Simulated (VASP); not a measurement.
Ga4As3P, 8 atoms in the cell. It takes space group I-43m (No. 217, cubic). Conventional cell: a = 6.734 Å, b = 6.734 Å, c = 6.734 Å, α = 90.00°, β = 90.00°, γ = 90.00°. Within 3.5 Å of Ga (site symmetry 3m) lie 2 P at 2.53 to 3.30 Å and 6 As at 2.81 to 3.07 Å and 6 Ga at 3.43 Å. P (site symmetry -43m) has 8 Ga at 2.53 to 3.30 Å and 6 As at 3.37 Å within 3.4 Å. Within 3.7 Å of As (site symmetry -42m) lie 8 Ga at 2.81 to 3.07 Å and 2 P at 3.37 Å and 4 As at 3.37 Å. The cell was generated, and may not be a known phase.

| Property | Result |
| --- | --- |
| Program | VASP 6.6.1 |
| Task | single point |
| Functional | PBE |
| Potentials or basis | VASP PAW PBE potentials, release 64 (Ga_d, P, As) |
| Cutoff | 500 eV |
| k mesh | 3 × 3 × 3 |
| Occupations | gaussian, width 0.2 eV |
| Spin | no spin polarisation |
| Dipole correction | no |
| Further INCAR settings | ALGO = Normal; EDIFF = 1e-06; NBANDS = 46 |

Potentials or basis: VASP PAW PBE potentials, release 64 (Ga_d, P, As).

Command:

```bash
$ cat potpaw_PBE.64/Ga_d/POTCAR potpaw_PBE.64/P/POTCAR potpaw_PBE.64/As/POTCAR > POTCAR
$ mpirun -np 1 vasp_std > vasp.out
```

Hardware: 1 thread of Intel Xeon 8481C, on a shared host.

Question: Estimate the wall time of this run.

Answer: Wall time 54 s on 1 thread of Intel Xeon 8481C, on a shared host, peak memory 0.32 GiB. Counts: scf iterations 13, k points 4.
